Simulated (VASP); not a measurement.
# MoW3 (Pm-3m) in VASP: notebook, part 2 of 2

VASP 6.6.1.

## (3) Relaxation of cell and atoms, PBE

This run uses another cell than the first one, of 16.99 Å³/atom.

INCAR reads:

```
  ALGO = Normal
  EDIFF = 1E-7
  EDIFFG = -0.08
  ENCUT = 500
  GGA = PE
  GGA_COMPAT = F
  IBRION = 2
  ISIF = 3
  ISMEAR = 0
  LASPH = T
  LCHARG = F
  LREAL = F
  LWAVE = F
  NELM = 120
  NELMIN = 4
  NSW = 36
  PREC = Accurate
  SIGMA = 0.2
```

KPOINTS reads:

```
k-points
0
Gamma
  5 5 5
```

POSCAR reads:

```
MoW3
1.0
    4.0808986100      0.0000000000      0.0000000000
    0.0000000000      4.0808986100      0.0000000000
    0.0000000000      0.0000000000      4.0808986100
Mo W
1 3
Direct
    0.5000000000      0.5000000000      0.5000000000
    0.0000000000      0.5000000000      0.5000000000
    0.5000000000      0.0000000000      0.5000000000
    0.5000000000      0.5000000000      0.0000000000
```

Potentials or basis: VASP PAW PBE potentials, release 64 (Mo_sv, W_sv).

On the command line:

```sh
$ cat potpaw_PBE.64/Mo_sv/POTCAR potpaw_PBE.64/W_sv/POTCAR > POTCAR
$ mpirun -np 1 vasp_std > vasp.out
```

OUTCAR:

```text
EDIFF = 1E-7
   EDIFFG = -0.08
   ENCUT = 500
   GGA = PE
   IBRION = 2
   ISIF = 3
   ISMEAR = 0
   LASPH = T
   LREAL = F
   NELM = 120
   NELMIN = 4
   NSW = 36
   PREC = Accurate

 ion  position               nearest neighbor table
   1  0.500  0.500  0.500-   2 2.04   3 2.04   4 2.04   4 2.04   3 2.04   2 2.04
   2  0.000  0.500  0.500-   1 2.04   1 2.04   4 2.89   4 2.89   3 2.89   3 2.89   3 2.89   4 2.89
                             4 2.89   3 2.89
   3  0.500  0.000  0.500-   1 2.04   1 2.04   4 2.89   4 2.89   2 2.89   2 2.89   4 2.89   4 2.89
                             2 2.89   2 2.89
   4  0.500  0.500  0.000-   1 2.04   1 2.04   3 2.89   2 2.89   2 2.89   3 2.89   3 2.89   3 2.89
                             2 2.89   2 2.89

  LATTYP: Found a simple cubic cell.
 ALAT       =     4.0808986100

  Lattice vectors:

 A1 = (   4.0808986100,   0.0000000000,   0.0000000000)
 A2 = (   0.0000000000,   4.0808986100,   0.0000000000)
 A3 = (   0.0000000000,   0.0000000000,   4.0808986100)

Analysis of symmetry for initial positions (statically):
=====================================================================
 Subroutine PRICEL returns:
 Original cell was already a primitive cell.

 Routine SETGRP: Setting up the symmetry group for a
 simple cubic supercell.

 Subroutine GETGRP returns: Found 48 space group operations
 (whereof 48 operations were pure point group operations)
 out of a pool of 48 trial point group operations.

The static configuration has the point symmetry O_h .

Analysis of symmetry for dynamics (positions and initial velocities):
=====================================================================
 Subroutine PRICEL returns:
 Original cell was already a primitive cell.

 Routine SETGRP: Setting up the symmetry group for a
 simple cubic supercell.

 Subroutine GETGRP returns: Found 48 space group operations
 (whereof 48 operations were pure point group operations)
 out of a pool of 48 trial point group operations.
[... 98 lines left out ...]
   POTIM  = 0.5000    time-step for ionic-motion
   TEBEG  =    0.0;   TEEND  =   0.0 temperature during run
   PSTRESS=    0.0 pullay stress
   NELECT =      56.0000    total number of electrons
   NUPDOWN=      -1.0000    fix difference up-down
   EMIN   =  10.00;   EMAX   =-10.00  energy-range for DOS
   EFERMI =   0.00;   METHOD = LEGACY
   ISMEAR =     0;   SIGMA  =   0.20  broadening in eV -4-tet -1-fermi 0-gaus
   EFERMI_NEDOS =   21; number of points for ismear=-14 and -15
   IALGO  =     38    algorithm
   IMIX   =      4    mixing-type and parameters
     AMIX     =   0.40;   BMIX     =  1.00
     AMIX_MAG =   1.60;   BMIX_MAG =  1.00
  volume/ion in A,a.u.               =      16.99       114.66
  Fermi-wavevector in a.u.,A,eV,Ry     =   1.534788  2.900329 32.049529  2.355574
  Thomas-Fermi vector in A             =   2.641667
   LORBIT       =      0    0 simple, 1 ext, 2 COOP (PROOUT), +10 PAW based schemes
   GGA     = PE    functional components
   LHFCALC =     F    Hartree Fock is set to
   AEXX    =    0.0000 exact exchange contribution
   IVDW    =     0    specifies the selected vdW correction
   LEPSILON=     F    determine dielectric tensor
   LRPA    =     F    only Hartree local field effects (RPA)
 conjugate gradient relaxation of ions
 non-spin polarized calculation
 Gauss-broadening in eV      SIGMA  =   0.20
  energy-cutoff  :      500.00
  volume of cell :       67.96
 maximum number of plane-waves:      1749
 NGX is ok and might be reduce to    30

--------------------------------------- Ionic step        1  -------------------------------------------

 number of electron      56.0000005 magnetization

 Free energy of the ion-electron system (eV)
  ---------------------------------------------------
  ext. energy  EPLUGINS =         0.00000000
  ---------------------------------------------------
  free energy    TOTEN  =       -25.97411372 eV

  energy without entropy =      -25.88807825  energy(sigma->0) =      -25.93109598

 E-fermi :  10.4055     XC(G=0): -12.4841

 val. band max:       10.3391293778   @ k =   0.4000   0.4000   0.0000
 cond. band min:      10.4090560562   @ k =   0.2000   0.2000   0.0000
 fundamental gap:      0.0699266784
 Fermi energy:        10.4055176780
[... 763 lines left out ...]
     32      -1.4223      0.40341
     33      -1.4003      0.32147

------------------------ aborting loop EDIFF was not reached (unconverged)  ----------------------------

  FORCE on cell =-STRESS in cart. coord.  units (eV):
  Direction    XX          YY          ZZ          XY          YZ          ZX
  --------------------------------------------------------------------------------------
  -------------------------------------------------------------------------------------
  Total      -55.8798624    -55.8798624    -55.8798624      0.0000000     -0.0000000     -0.0000000
  in kB     -259.7722204   -259.7722204   -259.7722204      0.0000000     -0.0000000     -0.0000000
  external PRESSURE =    -259.7722204 kB  Pullay stress =       0.0000000 kB
[... 544 lines left out ...]
--------------------------------------- Ionic step        7  -------------------------------------------

 number of electron      55.9999986 magnetization

 Free energy of the ion-electron system (eV)
  ---------------------------------------------------
  ext. energy  EPLUGINS =         0.00000000
  ---------------------------------------------------
  free energy    TOTEN  =       -37.65262995 eV

  energy without entropy =      -37.60276865  energy(sigma->0) =      -37.62769930

 E-fermi :   5.0572     XC(G=0): -10.2235

 val. band max:        5.0521769297   @ k =   0.4000   0.0000   0.0000
 cond. band min:       5.1543266272   @ k =   0.4000   0.2000   0.0000
 fundamental gap:      0.1021496974
 Fermi energy:         5.0571508842
[... 389 lines left out ...]
  FREE ENERGIE OF THE ION-ELECTRON SYSTEM (eV)
  ---------------------------------------------------
  free  energy   TOTEN  =       -37.6526299526 eV

  energy  without entropy=      -37.6027686531  energy(sigma->0) =      -37.62769930

 reached required accuracy - stopping structural energy minimisation
```

Run time: 8.4 min. Hardware: 1 thread of Intel Xeon 8481C, shared host; peak memory 0.18 GiB.

Results:

```yaml
Free_energy: -37.6526 eV
Relaxed_volume: 26.65 Å³/atom
Relaxed_cell: a = 4.741 Å, b = 4.741 Å, c = 4.741 Å, α = 90.00°, β = 90.00°, γ = 90.00°
Space_group_after_relaxing_to_0.1_Å: Pm-3m (No. 221)
Pressure_after_relaxing: -0.2 GPa
Band_gap_on_the_k_mesh: zero (bands 28 and 29 overlap by 1.22 eV)
```

Final structure:
```
CELL_PARAMETERS angstrom
4.74130 0.00000 0.00000
0.00000 4.74130 0.00000
0.00000 0.00000 4.74130
ATOMIC_POSITIONS crystal
Mo 0.50000 0.50000 0.50000
W 0.00000 0.50000 0.50000
W 0.50000 0.00000 0.50000
W 0.50000 0.50000 0.00000
```

Levels at points of the mesh, in eV from the Fermi level:
```csv
k point,band 26,band 27,band 28,band 29,band 30,band 31
"(0.00, 0.00, 0.00)",0.57,0.57,0.57,2.19,2.19,2.19
```

Caveat: the volume moved by over 15 % at a fixed basis, so the end points are rough; spin-orbit coupling is left out, which moves the levels of the heavy elements.

The gap in the log of VASP goes by the Fermi energy; the results here count the filled bands.